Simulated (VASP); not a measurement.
# AlIn2B2As in VASP: notebook, part 2 of 2

VASP 6.6.1. The steps go on from the part before.

## 5. Single point, PBE

This run uses another cell than the first one, of 18.89 Å³/atom.

Contents of INCAR:

```
ALGO = Normal
EDIFF = 1E-6
ENCUT = 500
GGA = PE
GGA_COMPAT = F
ISIF = 2
ISMEAR = 0
LASPH = T
LCHARG = T
LELF = T
LREAL = F
LVHAR = T
LWAVE = F
NBANDS = 29
NELM = 120
PREC = Accurate
SIGMA = 0.2
```

Contents of KPOINTS:

```
k-points
0
Gamma
  4 4 3
```

Contents of POSCAR:

```
AlIn2B2As
1.0
    4.4272262687      0.0000000000      0.0000000000
    0.0000000000      4.4272262687      0.0000000000
    0.0000000000      0.0000000000      5.7823466966
Al In B As
1 2 2 1
Direct
    0.0000000000      0.0000000000      0.5000000000
    0.5000000000      0.5000000000      0.2478447917
    0.5000000000      0.5000000000      0.7521552083
    0.0000000000      0.5000000000      0.0000000000
    0.5000000000      0.0000000000      0.0000000000
    0.0000000000      0.0000000000      0.0000000000
```

The run is started by

```
> cat potpaw_PBE.64/Al/POTCAR potpaw_PBE.64/In_d/POTCAR potpaw_PBE.64/B/POTCAR potpaw_PBE.64/As/POTCAR > POTCAR
> mpirun -np 1 vasp_std > vasp.out
```

Wall time 43 s (1 thread of Intel Xeon 8481C, shared host); peak memory 0.21 GiB.

It converged, with:

```
Free energy            : -21.4814 eV
Pressure               : 0.1 GPa
Largest force          : 0.006 eV/Å
Band gap on the k mesh : zero (bands 20 and 21 overlap by 2.24 eV)
```

Forces on the atoms (eV/Å):
```
Al   0.000  0.000  0.000
In   0.000  0.000 -0.006
In   0.000  0.000  0.006
B    0.000  0.000  0.000
B    0.000  0.000  0.000
As   0.000  0.000  0.000
```

Stress tensor (GPa, compression positive):
```
 0.15  0.00  0.00
 0.00  0.15  0.00
 0.00  0.00 -0.03
```

Levels at points of the mesh, in eV from the Fermi level:
| k point | band 18 | band 19 | band 20 | band 21 | band 22 | band 23 |
| --- | --- | --- | --- | --- | --- | --- |
| (0.00, 0.00, 0.00) | 0.19 | 0.19 | 0.30 | 0.32 | 1.41 | 2.21 |
| (0.50, 0.00, 0.00) | -3.29 | -1.66 | -1.62 | 1.57 | 2.79 | 2.88 |
| (0.50, 0.50, 0.00) | -1.57 | -1.57 | -1.33 | -0.65 | -0.65 | 2.17 |

Caveat: the k points lie up to 0.36 Å⁻¹ apart, too coarse for converged energies and pressures of a metal; spin-orbit coupling is left out, which moves the levels of the heavy elements.

## 6. Single point, PBE

This run uses another cell than the first one, of 20.65 Å³/atom.

Contents of INCAR:

```
SYSTEM = AlIn2B2As
  PREC = Accurate
  ENCUT = 500
  EDIFF = 1E-6
  ISMEAR = 0
  SIGMA = 0.2
  LREAL = .False.
  LASPH = .True.
  NELM = 120
  ALGO = Normal
  ISIF = 2
  LWAVE = .False.
  LCHARG = .False.
  GGA = PE
  NBANDS = 29
  GGA_COMPAT = .False.
```

Contents of KPOINTS:

```
regular mesh
0
Gamma
  4 4 4
  0 0 0
```

Contents of POSCAR:

```
AlIn2B2As
1.0
    5.2530081431      0.0000000000      0.0000000000
    0.0000000000      5.2530081431      0.0000000000
    0.0000000000      0.0000000000      4.4902597785
Al In B As
1 2 2 1
Direct
    0.0000000000      0.0000000000      0.0000000000
    0.0000000000      0.5000000000      0.5000000000
    0.5000000000      0.0000000000      0.5000000000
    0.0000000000      0.5000000000      0.0000000000
    0.5000000000      0.0000000000      0.0000000000
    0.5000000000      0.5000000000      0.5000000000
```

Potentials or basis: VASP PAW PBE potentials, release 64 (Al, In_d, B, As).

The run is started by

```
> cat potpaw_PBE.64/Al/POTCAR potpaw_PBE.64/In_d/POTCAR potpaw_PBE.64/B/POTCAR potpaw_PBE.64/As/POTCAR > POTCAR
> mpirun -np 1 vasp_std > vasp.out
```

OUTCAR:

```text
SYSTEM = AlIn2B2As
   PREC = Accurate
   ENCUT = 500
   EDIFF = 1E-6
   ISMEAR = 0
   LREAL = .False.
   LASPH = .True.
   NELM = 120
   ISIF = 2
   GGA = PE

 ion  position               nearest neighbor table
   1  0.000  0.000  0.000-   4 2.63   5 2.63   4 2.63   5 2.63   2 3.46   3 3.46   2 3.46   2 3.46
                             2 3.46   3 3.46   3 3.46   3 3.46
   2  0.000  0.500  0.500-   4 2.25   4 2.25   6 2.63   6 2.63   1 3.46   1 3.46   1 3.46   1 3.46
                             3 3.71   3 3.71   3 3.71   3 3.71
   3  0.500  0.000  0.500-   5 2.25   5 2.25   6 2.63   6 2.63   1 3.46   1 3.46   1 3.46   1 3.46
                             2 3.71   2 3.71   2 3.71   2 3.71
   4  0.000  0.500  0.000-   2 2.25   2 2.25   1 2.63   1 2.63
   5  0.500  0.000  0.000-   3 2.25   3 2.25   1 2.63   1 2.63
   6  0.500  0.500  0.500-   2 2.63   3 2.63   3 2.63   2 2.63

  LATTYP: Found a simple tetragonal cell.
 ALAT       =     5.2530081431
 C/A-ratio  =     0.8547977951

  Lattice vectors:

 A1 = (   5.2530081431,   0.0000000000,   0.0000000000)
 A2 = (   0.0000000000,   5.2530081431,   0.0000000000)
 A3 = (   0.0000000000,   0.0000000000,   4.4902597785)

Analysis of symmetry for initial positions (statically):
=====================================================================
 Subroutine PRICEL returns:
 Original cell was already a primitive cell.

 Routine SETGRP: Setting up the symmetry group for a
 simple tetragonal supercell.

 Subroutine GETGRP returns: Found 16 space group operations
 (whereof 16 operations were pure point group operations)
 out of a pool of 16 trial point group operations.

The static configuration has the point symmetry D_4h.

Analysis of symmetry for dynamics (positions and initial velocities):
=====================================================================
 Subroutine PRICEL returns:
 Original cell was already a primitive cell.

 Routine SETGRP: Setting up the symmetry group for a
 simple tetragonal supercell.

 Subroutine GETGRP returns: Found 16 space group operations
 (whereof 16 operations were pure point group operations)
 out of a pool of 16 trial point group operations.

The dynamic configuration has the point symmetry D_4h.

[... 125 lines left out ...]
   LHFCALC =     F    Hartree Fock is set to
   AEXX    =    0.0000 exact exchange contribution
   IVDW    =     0    specifies the selected vdW correction
   LEPSILON=     F    determine dielectric tensor
   LRPA    =     F    only Hartree local field effects (RPA)
 non-spin polarized calculation
 Gauss-broadening in eV      SIGMA  =   0.20
  energy-cutoff  :      500.00
  volume of cell :      123.90
 maximum number of plane-waves:      3168
 NGX is ok and might be reduce to    40

 number of electron      40.0000014 magnetization

 Free energy of the ion-electron system (eV)
  ---------------------------------------------------
  ext. energy  EPLUGINS =         0.00000000
  ---------------------------------------------------
  free energy    TOTEN  =       -20.25534141 eV

  energy without entropy =      -20.20331929  energy(sigma->0) =      -20.22933035

 E-fermi :   5.2925     XC(G=0):  -9.6740

 val. band max:        5.2541589707   @ k =   0.2500   0.2500   0.0000
 cond. band min:       5.3926927226   @ k =   0.2500   0.2500   0.2500
 fundamental gap:      0.1385337519
 Fermi energy:         5.2924871369

 k-point     1 :       0.0000    0.0000    0.0000
  band No.  band energies     occupation
      1      -9.9626      2.00000
      2      -9.6293      2.00000
      3      -9.6277      2.00000
      4      -9.5588      2.00000
      5      -9.4681      2.00000
      6      -9.3871      2.00000
[... 565 lines left out ...]
     28       9.8411      0.00000
     29      10.9000      0.00000

------------------------ aborting loop because EDIFF is reached ----------------------------------------

  FORCE on cell =-STRESS in cart. coord.  units (eV):
  Direction    XX          YY          ZZ          XY          YZ          ZX
  --------------------------------------------------------------------------------------
  -------------------------------------------------------------------------------------
  Total        0.0808396      0.0808396     -0.2599207      0.0000000      0.0000000      0.0000000
  in kB        1.0453148      1.0453148     -3.3609638      0.0000000      0.0000000      0.0000000
  external PRESSURE =      -0.4234447 kB  Pullay stress =       0.0000000 kB

 VOLUME and BASIS-vectors are now :
 -----------------------------------------------------------------------------
  energy-cutoff  :      500.00
  volume of cell :      123.90
      direct lattice vectors                 reciprocal lattice vectors
     5.253008143  0.000000000  0.000000000     0.190367114  0.000000000  0.000000000
     0.000000000  5.253008143  0.000000000     0.000000000  0.190367114  0.000000000
     0.000000000  0.000000000  4.490259778     0.000000000  0.000000000  0.222704264

 POSITION                                       TOTAL-FORCE (eV/Angst)
 -----------------------------------------------------------------------------------
      0.00000      0.00000      0.00000         0.000000      0.000000      0.000000
      0.00000      2.62650      2.24513         0.000000      0.000000      0.000000
      2.62650      0.00000      2.24513         0.000000      0.000000      0.000000
      0.00000      2.62650      0.00000         0.000000      0.000000      0.000000
      2.62650      0.00000      0.00000         0.000000      0.000000      0.000000
      2.62650      2.62650      2.24513         0.000000      0.000000      0.000000
 -----------------------------------------------------------------------------------
    total drift:                               -0.000000      0.000000     -0.000000

  FREE ENERGIE OF THE ION-ELECTRON SYSTEM (eV)
  ---------------------------------------------------
  free  energy   TOTEN  =       -20.2553414054 eV

  energy  without entropy=      -20.2033192941  energy(sigma->0) =      -20.22933035
```

stdout:

```text
POSCAR found type information on POSCAR AlInB As
 POSCAR found :  4 types and       6 ions
 scaLAPACK will be used
 LDA part: xc-table for (Slater+PW92), standard interpolation
 POSCAR, INCAR and KPOINTS ok, starting setup
 FFT: planning ... GRIDC
 FFT: planning ... GRID_SOFT
 FFT: planning ... GRID
 WAVECAR not read
 entering main loop
```

Run time: 67 s. Hardware: 1 thread of Intel Xeon 8481C, shared host; peak memory 0.26 GiB.

Results:

```yaml
Free_energy: -20.2553 eV
Pressure: 0.0 GPa
Band_gap_on_the_k_mesh: zero (bands 20 and 21 overlap by 2.06 eV)
```

Caveat: spin-orbit coupling is left out, which moves the levels of the heavy elements.

## 7. The runs side by side

| cell | k mesh | gap on the mesh (eV) | pressure (GPa) | largest force (eV/Å) |
| --- | --- | --- | --- | --- |
| a = 5.406, b = 5.406, c = 4.387 Å, 6 atoms, atomic positions A | 4 × 4 × 3 | none | 0.5 | - |
| a = 5.260, b = 5.260, c = 4.013 Å, 6 atoms, atomic positions B | 3 × 3 × 4 | none | -0.2 | 0.03 |
| a = 5.383, b = 5.383, c = 4.614 Å, 6 atoms, atomic positions C | 4 × 4 × 3 | none | 0.0 | 0.01 |
| a = 4.427, b = 4.427, c = 5.782 Å, 6 atoms, atomic positions D | 4 × 4 × 3 | none | 0.1 | 0.01 |
| a = 5.253, b = 5.253, c = 4.490 Å, 6 atoms, atomic positions E | 4 × 4 × 4 | none | 0.0 | - |

Alike in all rows: task single point; level PBE; potentials or basis VASP PAW PBE potentials, release 64 (Al, In_d, B, As); no spin polarisation; cutoff (eV) 500; smearing gaussian 0.2 eV.

Caveats: some runs use coarse meshes; spin-orbit coupling is left out, which moves the levels of the heavy elements.

Total energies depend on the potentials used, so only differences within one code and one set of settings carry meaning.

The gap in the log of VASP goes by the Fermi energy; the results here count the filled bands.